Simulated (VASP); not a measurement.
# AlP2 (R-3m) in VASP: further runs, part 2 of 2

VASP 6.6.1. The steps go on from the part before.

### 3 Single point, PBE

This run uses another cell than the first one, of 17.07 Å³/atom.

The input, INCAR:

```
SYSTEM = AlP2
PREC = Accurate
ENCUT = 500
EDIFF = 1E-6
ISMEAR = 0
SIGMA = 0.1
LREAL = .False.
LASPH = .True.
NELM = 120
ALGO = Normal
ISIF = 2
LWAVE = .False.
LCHARG = .False.
GGA = PE
NBANDS = 14
GGA_COMPAT = .False.
```

The input, KPOINTS:

```
Automatic mesh
0
Gamma
  6 6 6
  0 0 0
```

The input, POSCAR:

```
AlP2
1.0
    1.6978249504      0.9802396921      5.1278656756
   -1.6978249504      0.9802396921      5.1278656756
    0.0000000000     -1.9604793843      5.1278656756
Al P
1 2
Direct
    0.0000000000      0.0000000000      0.0000000000
    0.7500000000      0.7500000000      0.7500000000
    0.2500000000      0.2500000000      0.2500000000
```

Potentials or basis: VASP PAW PBE potentials, release 64 (Al, P).

Started as:

```console
$ cat potpaw_PBE.64/Al/POTCAR potpaw_PBE.64/P/POTCAR > POTCAR
$ mpirun -np 1 vasp_std > vasp.out
```

OUTCAR:

```text
SYSTEM = AlP2
   PREC = Accurate
   ENCUT = 500
   EDIFF = 1E-6
   ISMEAR = 0
   LREAL = .False.
   LASPH = .True.
   NELM = 120
   ISIF = 2
   GGA = PE

 ion  position               nearest neighbor table
   1  0.000  0.000  0.000-   2 2.34   3 2.34   2 2.34   2 2.34   3 2.34   3 2.34
   2  0.750  0.750  0.750-   1 2.34   1 2.34   1 2.34
   3  0.250  0.250  0.250-   1 2.34   1 2.34   1 2.34

  LATTYP: Found a trigonal (rhomboedric) cell.
 ALAT       =     5.4898529856
 COS(alpha) =     0.8087090652

  Lattice vectors:

 A1 = (   1.6978249504,   0.9802396921,   5.1278656756)
 A2 = (  -1.6978249504,   0.9802396921,   5.1278656756)
 A3 = (   0.0000000000,  -1.9604793843,   5.1278656756)

Analysis of symmetry for initial positions (statically):
=====================================================================
 Subroutine PRICEL returns:
 Original cell was already a primitive cell.

 Routine SETGRP: Setting up the symmetry group for a
 trigonal (rhombohedral) supercell.

 Subroutine GETGRP returns: Found 12 space group operations
 (whereof 12 operations were pure point group operations)
 out of a pool of 12 trial point group operations.

The static configuration has the point symmetry D_3d.

Analysis of symmetry for dynamics (positions and initial velocities):
=====================================================================
 Subroutine PRICEL returns:
 Original cell was already a primitive cell.

 Routine SETGRP: Setting up the symmetry group for a
 trigonal (rhombohedral) supercell.

 Subroutine GETGRP returns: Found 12 space group operations
 (whereof 12 operations were pure point group operations)
 out of a pool of 12 trial point group operations.

The dynamic configuration has the point symmetry D_3d.

 Subroutine INISYM returns: Found 12 space group operations
 (whereof 12 operations are pure point group operations),
 and found     1 'primitive' translations
[... 120 lines left out ...]
  Thomas-Fermi vector in A             =   2.171016
   LORBIT       =      0    0 simple, 1 ext, 2 COOP (PROOUT), +10 PAW based schemes
   GGA     = PE    functional components
   LHFCALC =     F    Hartree Fock is set to
   AEXX    =    0.0000 exact exchange contribution
   IVDW    =     0    specifies the selected vdW correction
   LEPSILON=     F    determine dielectric tensor
   LRPA    =     F    only Hartree local field effects (RPA)
 non-spin polarized calculation
 Gauss-broadening in eV      SIGMA  =   0.10
  energy-cutoff  :      500.00
  volume of cell :       51.21
 maximum number of plane-waves:      1314
   NGX = 21   NGY = 21   NGZ = 21

 number of electron      13.0000000 magnetization

 Free energy of the ion-electron system (eV)
  ---------------------------------------------------
  ext. energy  EPLUGINS =         0.00000000
  ---------------------------------------------------
  free energy    TOTEN  =       -13.11232156 eV

  energy without entropy =      -13.09615986  energy(sigma->0) =      -13.10424071

 E-fermi :   6.5016     XC(G=0): -10.2548

 val. band max:        6.4802260910   @ k =  -0.3333   0.3333   0.3333
 cond. band min:       6.5290316699   @ k =   0.5000   0.5000   0.3333
 fundamental gap:      0.0488055789
 Fermi energy:         6.5016077043

 k-point     1 :       0.0000    0.0000    0.0000
  band No.  band energies     occupation
      1      -6.9390      2.00000
      2      -3.0699      2.00000
      3       0.9109      2.00000
      4       6.8584      0.00000
      5       6.8584      0.00000
      6       7.8565      0.00000
      7       7.8565      0.00000
      8       9.4309      0.00000
      9      11.5396      0.00000
     10      12.5845      0.00000
     11      12.5845      0.00000
     12      13.5721      0.00000
     13      13.9043      0.00000
     14      13.9043      0.00000
[... 377 lines left out ...]
      1      -3.9230      2.00000
      2      -2.8775      2.00000
      3       0.5054      2.00000
      4       1.7985      2.00000
      5       3.5772      2.00000
      6       5.5660      2.00000
      7       6.5557      0.44461
      8       7.3981      0.00000
      9      10.6096      0.00000
     10      11.6466      0.00000
     11      12.3744      0.00000
     12      14.6688      0.00000
     13      15.5906      0.00000
     14      17.0982      0.00000

 [... further k-points ...]
[... 5 lines left out ...]
  --------------------------------------------------------------------------------------
  -------------------------------------------------------------------------------------
  Total        4.8339940      4.8339940      1.9607906      0.0000000     -0.0000000      0.0000000
  in kB      151.2528617    151.2528617     61.3519991      0.0000000     -0.0000000      0.0000000
  external PRESSURE =     121.2859075 kB  Pullay stress =       0.0000000 kB

 VOLUME and BASIS-vectors are now :
 -----------------------------------------------------------------------------
  energy-cutoff  :      500.00
  volume of cell :       51.21
      direct lattice vectors                 reciprocal lattice vectors
     1.697824950  0.980239692  5.127865676     0.294494435  0.170026441  0.065004303
    -1.697824950  0.980239692  5.127865676    -0.294494435  0.170026441  0.065004303
     0.000000000 -1.960479384  5.127865676     0.000000000 -0.340052883  0.065004303

 POSITION                                       TOTAL-FORCE (eV/Angst)
 -----------------------------------------------------------------------------------
      0.00000      0.00000      0.00000         0.000000      0.000000     -0.000000
      0.00000     -0.00000     11.53770        -0.000000     -0.000000      1.824236
      0.00000     -0.00000      3.84590        -0.000000      0.000000     -1.824236
 -----------------------------------------------------------------------------------
    total drift:                               -0.000000      0.000000      0.000000

  FREE ENERGIE OF THE ION-ELECTRON SYSTEM (eV)
  ---------------------------------------------------
  free  energy   TOTEN  =       -13.1123215574 eV

  energy  without entropy=      -13.0961598620  energy(sigma->0) =      -13.10424071
```

Run time: 32 s. Hardware: 1 thread of Intel Xeon 8481C, shared host; peak memory 0.23 GiB.

Results:

```
Free energy            : -13.1123 eV
Pressure               : 12.1 GPa
Largest force          : 1.824 eV/Å
Band gap on the k mesh : zero (an odd number of electrons rules out a gap without spin polarisation)
```

Forces on the atoms (eV/Å):
```
Al   0.000  0.000  0.000
P    0.000  0.000  1.824
P    0.000  0.000 -1.824
```

Caveat: the k points lie up to 0.36 Å⁻¹ apart, too coarse for converged energies and pressures of a metal; an odd number of electrons without spin polarisation forces a metal; a magnetic or distorted state may lie lower.

### 4 Relaxation of cell and atoms, PBE

This run uses another cell than the first one, of 17.07 Å³/atom.

The input, INCAR:

```
  ALGO = Normal
  EDIFF = 1E-7
  EDIFFG = -0.04
  ENCUT = 500
  GGA = PE
  GGA_COMPAT = F
  IBRION = 2
  ISIF = 3
  ISMEAR = 0
  LASPH = T
  LCHARG = F
  LREAL = F
  LWAVE = F
  NELM = 120
  NELMIN = 4
  NSW = 90
  PREC = Accurate
  SIGMA = 0.1
```

The input, KPOINTS:

```
k-points
0
Gamma
  6 6 6
```

POSCAR is that of step 3.

Started as:

```console
$ cat potpaw_PBE.64/Al/POTCAR potpaw_PBE.64/P/POTCAR > POTCAR
$ mpirun -np 1 vasp_std > vasp.out
```

Wall time 7.3 min (1 thread of Intel Xeon (Emerald Rapids), shared host); peak memory 0.25 GiB.

Results (log left out):

```yaml
Free_energy: -14.1247 eV
Relaxed_volume: 16.16 Å³/atom
Relaxed_cell: a = 5.192 Å, b = 5.192 Å, c = 5.192 Å, α = 38.39°, β = 38.39°, γ = 38.39°
Space_group_after_relaxing_to_0.1_Å: R-3m (No. 166)
Energy_gained_by_relaxing: 337.5 meV/atom
Ionic_steps: 31
Pressure_after_relaxing: 0.0 GPa
Band_gap_on_the_k_mesh: zero (an odd number of electrons rules out a gap without spin polarisation)
```

Step by step:
```csv
step,energy change (eV),largest force (eV/Å),pressure (GPa),volume (Å³)
1,0.0000,1.8241,12.13,51.21
2,-0.2673,0.0264,-7.08,61.35
3,-0.3443,0.4724,-2.31,57.68
4,-0.4460,0.6050,-2.28,56.49
5,-0.8263,0.7543,-0.59,52.70
6,-0.1989,1.0374,17.97,44.15
7,-0.8554,0.4399,2.88,50.42
8,-0.8105,0.5689,-2.03,52.70
9,-0.8716,0.0849,1.04,51.13
10,-0.8716,0.0599,0.93,51.17
11,-0.8805,0.1592,-0.54,52.04
12,-0.8807,0.1703,-0.73,52.16
13,-0.8907,0.2554,-0.43,51.83
14,-0.9280,0.4505,0.15,50.75
15,-0.9301,0.5617,0.41,50.36
16,-0.9374,0.7197,0.54,49.56
17,-0.9398,0.7138,0.49,49.50
18,-0.9460,0.7074,0.39,49.33
19,-0.9554,0.7053,0.19,48.98
20,-0.9609,0.6121,0.00,48.24
21,-0.9617,0.6725,0.07,48.52
22,-0.9740,0.5880,0.04,48.48
23,-1.0007,0.3085,0.04,48.34
24,-1.0019,0.3381,0.58,48.08
25,-1.0105,0.0037,0.23,48.21
26,-1.0105,0.0191,0.24,48.20
27,-1.0110,0.0137,0.17,48.26
28,-1.0120,0.0002,-0.05,48.45
29,-1.0116,0.0093,-0.49,48.82
30,-1.0123,0.0059,-0.21,48.58
31,-1.0124,0.0017,-0.02,48.49
```

Final structure:
```
Al P
1.0
     1.70713    0.98561    4.80341
    -1.70713    0.98561    4.80341
     0.00000   -1.97122    4.80341
Al P
1 2
Direct
  0.00000 0.00000 0.00000
  0.77849 0.77849 0.77849
  0.22151 0.22151 0.22151
```

Levels at points of the mesh, in eV from the Fermi level:
| k point | band 3 | band 4 | band 5 | band 6 | band 7 | band 8 | band 9 | band 10 |
| --- | --- | --- | --- | --- | --- | --- | --- | --- |
| (0.00, 0.00, 0.00) | -7.03 | -0.99 | -0.99 | 1.65 | 1.77 | 1.77 | 4.63 | 4.63 |
| (0.50, 0.00, 0.00) | -5.90 | -4.71 | -3.09 | -2.65 | -1.81 | -0.31 | 2.25 | 3.68 |
| (0.50, 0.50, 0.00) | -7.56 | -6.17 | -3.17 | 0.07 | 0.66 | 1.04 | 1.64 | 4.43 |
| (0.50, 0.50, 0.50) | -2.29 | -0.96 | -0.96 | -0.45 | 1.22 | 1.22 | 3.21 | 6.33 |

Caveat: the k points lie up to 0.36 Å⁻¹ apart in the final cell, too coarse for converged energies and pressures of a metal; an odd number of electrons without spin polarisation forces a metal; a magnetic or distorted state may lie lower.

### 5 Summary

```csv
task,cell,k mesh,cutoff (eV),gap on the mesh (eV),pressure (GPa),relaxed volume (Å³/atom)
relaxation of cell and atoms,"relaxed from a = 5.193 Å, angles 38.4°, 3 atoms, atomic positions A",18 × 18 × 18,600,none,0.1,16.00
single point,"a = 5.490 Å, angles 36.0°, 3 atoms, atomic positions B",6 × 6 × 6,500,none,12.1,-
relaxation of cell and atoms,"relaxed from a = 5.490 Å, angles 36.0°, 3 atoms, atomic positions B",6 × 6 × 6,500,none,0.0,16.16
```

Alike in all rows: level PBE; potentials or basis VASP PAW PBE potentials, release 64 (Al, P); no spin polarisation; smearing gaussian 0.1 eV.

Caveats: some runs use coarse meshes; an odd number of electrons without spin polarisation forces a metal; a magnetic or distorted state may lie lower.

Absolute energies hang on the potentials; compare differences alone.

The gap in the log of VASP goes by the Fermi energy; the results here count the filled bands.